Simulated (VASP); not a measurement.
# Fe (Fd-3m) in VASP: a series of runs, part 2 of 3

VASP 6.6.1.

### 4 Single point, PBE, collinear spin, ferromagnetic start

This run uses another cell than the first one, of 13.41 Å³/atom, 0.927 times its volume.

Input file INCAR:

```
SYSTEM = Fe
  ALGO = Normal
  EDIFF = 1E-6
  ENCUT = 520
  GGA = PE
  ISIF = 2
  ISMEAR = 0
  ISPIN = 2
  LASPH = .TRUE.
  LCHARG = .TRUE.
  LELF = .TRUE.
  LMAXMIX = 4
  LORBIT = 11
  LREAL = .FALSE.
  LVHAR = .TRUE.
  LWAVE = .FALSE.
  MAGMOM = 4 4
  NBANDS = 19
  NELM = 150
  PREC = Accurate
  SIGMA = 0.1
```

Input file KPOINTS:

```
k-points
0
G
  6 6 6
  0 0 0
```

Input file POSCAR:

```
Fe
1.0
    0.0000000000      2.3755431895      2.3755431895
    2.3755431895      0.0000000000      2.3755431895
    2.3755431895      2.3755431895      0.0000000000
Fe
2
Direct
    0.5000000000      0.5000000000      0.5000000000
    0.7500000000      0.7500000000      0.7500000000
```

Potentials or basis: VASP PAW PBE potentials, release 64 (Fe).

On the command line:

```bash
$ cat potpaw_PBE.64/Fe/POTCAR > POTCAR
$ mpirun -np 1 vasp_std > vasp.out
```

OUTCAR:

```text
SYSTEM = Fe
   EDIFF = 1E-6
   ENCUT = 520
   GGA = PE
   ISIF = 2
   ISMEAR = 0
   ISPIN = 2
   LASPH = .TRUE.
   LORBIT = 11
   LREAL = .FALSE.
   NELM = 150
   PREC = Accurate

 ion  position               nearest neighbor table
   1  0.500  0.500  0.500-   2 2.06   2 2.06   2 2.06   2 2.06
   2  0.750  0.750  0.750-   1 2.06   1 2.06   1 2.06   1 2.06

  LATTYP: Found a face centered cubic cell.
 ALAT       =     4.7510863790

  Lattice vectors:

 A1 = (   0.0000000000,   2.3755431895,   2.3755431895)
 A2 = (   2.3755431895,   0.0000000000,   2.3755431895)
 A3 = (   2.3755431895,   2.3755431895,   0.0000000000)

Analysis of symmetry for initial positions (statically):
=====================================================================
 Subroutine PRICEL returns:
 Original cell was already a primitive cell.

 Routine SETGRP: Setting up the symmetry group for a
 face centered cubic supercell.

 Subroutine GETGRP returns: Found 48 space group operations
 (whereof 24 operations were pure point group operations)
 out of a pool of 48 trial point group operations.

The static configuration has the point symmetry T_d .
 The point group associated with its full space group is O_h .

Analysis of symmetry for dynamics (positions and initial velocities):
=====================================================================
 Subroutine PRICEL returns:
 Original cell was already a primitive cell.

 Routine SETGRP: Setting up the symmetry group for a
 face centered cubic supercell.

 Subroutine GETGRP returns: Found 48 space group operations
 (whereof 24 operations were pure point group operations)
 out of a pool of 48 trial point group operations.

The dynamic configuration has the point symmetry T_d .
 The point group associated with its full space group is O_h .

Analysis of structural, dynamic, and magnetic symmetry:
=====================================================================
 Subroutine PRICEL returns:
 Original cell was already a primitive cell.

 Routine SETGRP: Setting up the symmetry group for a
[... 145 lines left out ...]
  free energy    TOTEN  =       -13.93014544 eV

  energy without entropy =      -13.91774805  energy(sigma->0) =      -13.92394675

 E-fermi :   4.2776     XC(G=0): -11.9110

 val. band max:        4.1427449885   @ k =   0.5000   0.3333   0.1667
 cond. band min:       4.3086490661   @ k =   0.5000   0.1667   0.0000
 fundamental gap:      0.1659040776
 Fermi energy:         4.2776123695

 spin component 1

 k-point     1 :       0.0000    0.0000    0.0000
  band No.  band energies     occupation
      1      -2.7534      1.00000
      2       1.2289      1.00000
      3       1.2289      1.00000
      4       1.6185      1.00000
      5       1.6185      1.00000
      6       1.6185      1.00000
[... 328 lines left out ...]
      5       2.7805      1.00000
      6       2.7805      1.00000
[... 11 lines left out ...]
     18      25.2011      0.00000
     19      32.1160      0.00000
 Fermi energy:         4.2776123695

 spin component 2

 k-point     1 :       0.0000    0.0000    0.0000
  band No.  band energies     occupation
      1      -2.7526      1.00000
      2       1.2256      1.00000
      3       1.2256      1.00000
      4       1.6182      1.00000
      5       1.6182      1.00000
      6       1.6182      1.00000
[... 329 lines left out ...]
      6       2.7796      1.00000
[... 11 lines left out ...]
     18      25.2016      0.00000
     19      32.1165      0.00000

------------------------ aborting loop because EDIFF is reached ----------------------------------------

  FORCE on cell =-STRESS in cart. coord.  units (eV):
  Direction    XX          YY          ZZ          XY          YZ          ZX
  --------------------------------------------------------------------------------------
  -------------------------------------------------------------------------------------
  Total        1.9249705      1.9249705      1.9249705     -0.0000000      0.0000000      0.0000000
  in kB      115.0312594    115.0312594    115.0312594     -0.0000000      0.0000000      0.0000000
  external PRESSURE =     115.0312594 kB  Pullay stress =       0.0000000 kB

 VOLUME and BASIS-vectors are now :
 -----------------------------------------------------------------------------
  energy-cutoff  :      520.00
  volume of cell :       26.81
      direct lattice vectors                 reciprocal lattice vectors
     0.000000000  2.375543190  2.375543190    -0.210478177  0.210478177  0.210478177
     2.375543190  0.000000000  2.375543190     0.210478177 -0.210478177  0.210478177
     2.375543190  2.375543190  0.000000000     0.210478177  0.210478177 -0.210478177

 POSITION                                       TOTAL-FORCE (eV/Angst)
 -----------------------------------------------------------------------------------
      2.37554      2.37554      2.37554         0.000000      0.000000      0.000000
      3.56331      3.56331      3.56331        -0.000000     -0.000000     -0.000000
 -----------------------------------------------------------------------------------
    total drift:                                0.000000      0.000000      0.000000

  FREE ENERGIE OF THE ION-ELECTRON SYSTEM (eV)
  ---------------------------------------------------
  free  energy   TOTEN  =       -13.9301454430 eV

  energy  without entropy=      -13.9177480471  energy(sigma->0) =      -13.92394675

 total charge

# of ion       s       p       d       tot
------------------------------------------
    1        0.613   0.483   6.540   7.636
    2        0.613   0.483   6.540   7.636
--------------------------------------------------
tot          1.225   0.966  13.080  15.271

 magnetization (x)

# of ion       s       p       d       tot
------------------------------------------
    1        0.000   0.000  -0.002  -0.002
    2        0.000   0.000  -0.002  -0.002
--------------------------------------------------
tot          0.000   0.000  -0.003  -0.003
```

OSZICAR:

```text
N       E                     dE             d eps       ncg     rms          rms(c)
DAV:   1     0.884221165975E+02    0.88422E+02   -0.76447E+03  1240   0.110E+03
DAV:   2    -0.809675469143E+01   -0.96519E+02   -0.86178E+02  1222   0.200E+02
DAV:   3    -0.118183427546E+02   -0.37216E+01   -0.35886E+01  1349   0.518E+01
DAV:   4    -0.118527056392E+02   -0.34363E-01   -0.34345E-01  1414   0.478E+00
DAV:   5    -0.118531379471E+02   -0.43231E-03   -0.43230E-03  1368   0.494E-01    0.205E+01
DAV:   6    -0.137772735934E+02   -0.19241E+01   -0.45406E+00  1469   0.355E+01    0.375E+00
DAV:   7    -0.139178997505E+02   -0.14063E+00   -0.29314E-01  1502   0.888E+00    0.248E+00
DAV:   8    -0.139294482622E+02   -0.11549E-01   -0.19100E-02  1571   0.250E+00    0.811E-01
DAV:   9    -0.139311835115E+02   -0.17352E-02   -0.39367E-03  1775   0.760E-01    0.774E-01
DAV:  10    -0.139301074471E+02    0.10761E-02   -0.11531E-03  1676   0.617E-01    0.103E-01
DAV:  11    -0.139301455524E+02   -0.38105E-04   -0.10752E-04  1435   0.108E-01    0.352E-02
DAV:  12    -0.139301454430E+02    0.10937E-06   -0.28000E-06  1331   0.192E-02
   1 F= -.13930145E+02 E0= -.13923947E+02  d E =-.123974E-01  mag=     0.0002
```

It took 16 s on 1 thread of Intel Xeon 6975P-C (Granite Rapids), shared host; peak memory 0.17 GiB.

Results:

| Property | Result |
| --- | --- |
| Free energy | -13.9301 eV |
| Pressure | 11.5 GPa |
| Band gap on the k mesh | zero (filled and empty bands overlap) |
| Net moment | 0.00 μB per cell |
| Valence electrons inside the program's atomic spheres | Fe 7.64 |

Caveat: the k points lie up to 0.38 Å⁻¹ apart; the starting moments collapsed, and a magnetic state may lie lower.

### 5 Single point, PBE

Input file INCAR:

```
SYSTEM = Fe
ALGO = Fast
EDIFF = 1E-6
ENCUT = 520
GGA = PE
ISIF = 2
ISMEAR = 0
LASPH = .True.
LCHARG = .True.
LELF = .True.
LREAL = .False.
LVHAR = .True.
LWAVE = .False.
NBANDS = 15
NELM = 60
PREC = Accurate
SIGMA = 0.1
```

Input file KPOINTS:

```
k-points
0
Gamma
  14 14 14
  0 0 0
```

Input file POSCAR:

```
Fe
1.0
    0.0000000000      2.4365235877      2.4365235877
    2.4365235877      0.0000000000      2.4365235877
    2.4365235877      2.4365235877      0.0000000000
Fe
2
Direct
    0.0000000000      0.0000000000      0.0000000000
    0.2500000000      0.2500000000      0.2500000000
```

Potentials or basis: VASP PAW PBE potentials, release 64 (Fe).

On the command line:

```bash
$ cat potpaw_PBE.64/Fe/POTCAR > POTCAR
$ mpirun -np 1 vasp_std > vasp.out
```

OUTCAR:

```text
SYSTEM = Fe
   EDIFF = 1E-6
   ENCUT = 520
   GGA = PE
   ISIF = 2
   ISMEAR = 0
   LASPH = .True.
   LREAL = .False.
   NELM = 60
   PREC = Accurate

 ion  position               nearest neighbor table
   1  0.000  0.000  0.000-   2 2.11   2 2.11   2 2.11   2 2.11
   2  0.250  0.250  0.250-   1 2.11   1 2.11   1 2.11   1 2.11

  LATTYP: Found a face centered cubic cell.
 ALAT       =     4.8730471754

  Lattice vectors:

 A1 = (   0.0000000000,   2.4365235877,   2.4365235877)
 A2 = (   2.4365235877,   0.0000000000,   2.4365235877)
 A3 = (   2.4365235877,   2.4365235877,   0.0000000000)

Analysis of symmetry for initial positions (statically):
=====================================================================
 Subroutine PRICEL returns:
 Original cell was already a primitive cell.

 Routine SETGRP: Setting up the symmetry group for a
 face centered cubic supercell.

 Subroutine GETGRP returns: Found 48 space group operations
 (whereof 24 operations were pure point group operations)
 out of a pool of 48 trial point group operations.

The static configuration has the point symmetry T_d .
 The point group associated with its full space group is O_h .

[... 178 lines left out ...]
      7       3.2059      2.00000
      8       3.2059      2.00000
      9       3.2059      2.00000
     10       4.8282      0.00000
     11       4.8282      0.00000
     12      17.8846      0.00000
     13      17.8847      0.00000
     14      17.8855      0.00000
[... 401 lines left out ...]
      2       0.2969      2.00000
      3       1.0873      2.00000
      4       1.2458      2.00000
      5       1.3613      2.00000
      6       1.8700      2.00000
      7       2.2520      2.00000
      8       3.3891      1.99598
      9       3.5651      1.30098
     10       4.4645      0.00000
     11       4.9781      0.00000
     12      10.8903      0.00000
     13      13.0945      0.00000
     14      14.9111      0.00000
     15      15.8313      0.00000

 [... further k-points ...]

------------------------ aborting loop because EDIFF is reached ----------------------------------------

  FORCE on cell =-STRESS in cart. coord.  units (eV):
  Direction    XX          YY          ZZ          XY          YZ          ZX
  --------------------------------------------------------------------------------------
  -------------------------------------------------------------------------------------
  Total       -0.2667250     -0.2667250     -0.2667250     -0.0000000      0.0000000      0.0000000
  in kB      -14.7717646    -14.7717646    -14.7717646     -0.0000000      0.0000000      0.0000000
  external PRESSURE =     -14.7717646 kB  Pullay stress =       0.0000000 kB

 VOLUME and BASIS-vectors are now :
 -----------------------------------------------------------------------------
  energy-cutoff  :      520.00
  volume of cell :       28.93
      direct lattice vectors                 reciprocal lattice vectors
     0.000000000  2.436523588  2.436523588    -0.205210408  0.205210408  0.205210408
     2.436523588  0.000000000  2.436523588     0.205210408 -0.205210408  0.205210408
     2.436523588  2.436523588  0.000000000     0.205210408  0.205210408 -0.205210408

 POSITION                                       TOTAL-FORCE (eV/Angst)
 -----------------------------------------------------------------------------------
      0.00000      0.00000      0.00000         0.000000     -0.000000      0.000000
      1.21826      1.21826      1.21826        -0.000000      0.000000     -0.000000
 -----------------------------------------------------------------------------------
    total drift:                                0.000000      0.000000      0.000000

  FREE ENERGIE OF THE ION-ELECTRON SYSTEM (eV)
  ---------------------------------------------------
  free  energy   TOTEN  =       -13.9987522599 eV

  energy  without entropy=      -13.9870572319  energy(sigma->0) =      -13.99290475
```

OSZICAR:

```text
N       E                     dE             d eps       ncg     rms          rms(c)
DAV:   1     0.862704275517E+02    0.86270E+02   -0.73568E+03  3152   0.131E+03
DAV:   2    -0.132638992493E+02   -0.99534E+02   -0.86486E+02  3120   0.235E+02
DAV:   3    -0.156111566875E+02   -0.23473E+01   -0.22548E+01  3708   0.544E+01
DAV:   4    -0.156285182941E+02   -0.17362E-01   -0.17359E-01  3540   0.407E+00
DAV:   5    -0.156287909612E+02   -0.27267E-03   -0.27267E-03  3701   0.498E-01    0.119E+01
RMM:   6    -0.142860351708E+02    0.13428E+01   -0.91842E+00  3274   0.445E+01    0.355E+00
RMM:   7    -0.140178812268E+02    0.26815E+00   -0.11980E+00  3270   0.189E+01    0.165E+00
RMM:   8    -0.140015927627E+02    0.16288E-01   -0.47354E-02  3372   0.176E+00    0.475E-01
RMM:   9    -0.139989074488E+02    0.26853E-02   -0.14189E-02  3284   0.185E+00    0.139E-01
RMM:  10    -0.139988146399E+02    0.92809E-04   -0.50884E-03  3404   0.869E-01    0.106E-01
RMM:  11    -0.139987340251E+02    0.80615E-04   -0.93644E-04  3433   0.439E-01    0.217E-02
RMM:  12    -0.139987586606E+02   -0.24636E-04   -0.27241E-04  3427   0.155E-01    0.348E-02
RMM:  13    -0.139987501023E+02    0.85583E-05   -0.15656E-04  3316   0.193E-01    0.866E-03
RMM:  14    -0.139987529223E+02   -0.28200E-05   -0.32677E-05  3315   0.445E-02    0.461E-03
RMM:  15    -0.139987522599E+02    0.66247E-06   -0.31119E-06  2553   0.171E-02
   1 F= -.13998752E+02 E0= -.13992905E+02  d E =-.116950E-01
```

stdout:

```text
POSCAR found type information on POSCAR Fe
 POSCAR found :  1 types and       2 ions
 scaLAPACK will be used
 LDA part: xc-table for (Slater+PW92), standard interpolation
 POSCAR, INCAR and KPOINTS ok, starting setup
 FFT: planning ... GRIDC
 FFT: planning ... GRID_SOFT
 FFT: planning ... GRID
 WAVECAR not read
 entering main loop
```

It took 31 s on 1 thread of Intel Xeon 6975P-C (Granite Rapids), shared host; peak memory 0.17 GiB.

What came out:

- Free energy: -13.9988 eV
- Pressure: -1.5 GPa
- Band gap on the k mesh: zero (band 8 reaches 3.86 eV, above the bottom of band 9 at 3.19 eV)

Caveat: the run has no spin polarisation.

(Part 2 of 3 ends here.)
